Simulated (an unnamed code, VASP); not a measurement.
## Two plane-wave programs on LaTlCl4

```xyz
6
Lattice="5.0711 0.0034 -0.0466 -2.5311 4.3918 0.0144 -2.4632 -1.4560 8.6020" Properties=species:S:1:pos:R:3 pbc="T T T"
La    1.2700    2.1976   -0.0161
Tl    1.3040   -0.7263    4.2777
Cl   -1.2202    0.7386    5.8101
Cl    1.2971    2.2006    2.7597
Cl    1.3351   -0.7220    7.8725
Cl   -1.2583    3.6612    0.6973
```

Alike in both runs: functional PBE; k mesh 6 × 6 × 4; occupations gaussian, width 0.02 eV; no spin polarisation.

The unnamed code relaxed the structure, and its values are those at the end. VASP's run is a single point on that final structure, the one shown.

```csv
,VASP,unnamed code
version,VASP 6.6.1,unnamed code
potentials or method,"VASP PAW PBE potentials, release 64 (La, Tl_d, Cl)","scalar-relativistic, plane waves, PAW"
plane-wave cutoff (eV),520,420
valence electrons in the cell,52,52
```

The unnamed code gave:

```
gap on the k mesh at the Fermi level (eV) : 3.45
least direct gap on the mesh (eV)         : 3.47
pressure (GPa)                            : 0.0
rms of the force components (eV/Å)        : 0.002
```

Q: What did VASP give for the same quantities?

A: gap on the k mesh at the Fermi level (eV): 3.52; least direct gap on the mesh (eV): 3.54; pressure (GPa): -0.1; rms of the force components (eV/Å): 0.006.

Neither program's run includes spin-orbit coupling.

How long it took:

|  | unnamed code | VASP |
| --- | --- | --- |
| wall time | 184 s | not given |
| run on | 1 thread | 1 core |
| processor | Intel Xeon at 2.7 GHz | Intel Xeon Platinum 8488C (Sapphire Rapids) |
| launch command | `dft run input.yaml --threads 1 --pin off --max-ram 2560MiB --backend cpu --events-out ev --progress --plain --runs-dir out` | `mpirun -np 1 vasp_std > vasp.out` |

Each run was timed once on a shared host, so it is rough. The unnamed code's time covers its whole relaxation, of 5 steps. The unnamed code was a development build.
